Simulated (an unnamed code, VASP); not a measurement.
BiSCl: VASP beside the unnamed code

```
Bi S Cl
1.0
     4.03776    0.00000    0.00000
    -2.01888    3.49680    0.00000
     0.00000    0.00000   29.82202
Bi S Cl
1 1 1
Direct
  0.00000 0.00000 0.30562
  0.33333 0.66667 0.35303
  0.66667 0.33333 0.24672
```

Alike in both runs: task single point; functional PBEsol; k mesh 6 × 6 × 1; no spin polarisation.

|  | VASP | unnamed code |
| --- | --- | --- |
| version | VASP 6.6.1 | unnamed code |
| potentials or method | VASP PAW PBE potentials, release 64 (Bi_d, S, Cl) | plane waves |
| plane-wave cutoff (eV) | 400 | 420 |
| occupations | gaussian, width 0.01 eV | fixed |
| valence electrons in the cell | 28 | 28 |

The unnamed code gave:

```
gap on the k mesh at the Fermi level (eV) : 1.75
rms of the force components (eV/Å)        : 0.061
```

Problem. Which values does VASP return?

Solution. gap on the k mesh at the Fermi level (eV): 1.75; rms of the force components (eV/Å): 0.060.

VASP's potentials were made for PBE, not for PBEsol. Atom by atom the forces differ by 0.004 eV/Å (rms over components).

Neither program's run includes spin-orbit coupling.

How long it took:

- unnamed code: 3.3 s of wall time on 4 threads of an Arm Neoverse N1, started by `dft run input.yaml --threads 4 --pin off --max-ram 4608MiB --backend cpu --events-out ev --progress --plain --runs-dir out`.

Each time is that of a single run on a host shared with other jobs, which can slow it. A run may also have computed things that aren't shown. The unnamed code was a development build.
